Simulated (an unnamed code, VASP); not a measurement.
# Two plane-wave programs on SiC

```
Si C
1.0
     0.00000    2.22174    2.22174
     2.22174    0.00000    2.22174
     2.22174    2.22174    0.00000
Si C
1 1
Direct
  0.00000 0.00000 0.00000
  0.25000 0.25000 0.25000
```

Alike in both runs: task single point; functional PBE; k mesh 14 × 14 × 14; occupations gaussian, width 0.05 eV; no spin polarisation.

|  | VASP | unnamed code |
| --- | --- | --- |
| version | VASP 6.6.1 | unnamed code |
| potentials or method | VASP PAW PBE potentials, release 64 (Si, C) | scalar-relativistic, plane waves, PAW |
| plane-wave cutoff (eV) | 520 | 500 |
| valence electrons in the cell | 8 | 8 |

```csv
,VASP,unnamed code,unnamed code less VASP
gap on the k mesh at the Fermi level (eV),1.41,1.41,+0.002
pressure (GPa),-8.5,-8.5,+0.02
```

Time and hardware:

- unnamed code: 15 s of wall time on 2 threads of an Arm Neoverse N1, started by `dft run input.yaml --threads 2 --pin off --max-ram 4096MiB --backend cpu --events-out ev --progress --plain --runs-dir out`.

Each time is that of a single run on a shared host, so it is rough. A time includes anything else that the run computed. The unnamed code was a development build.
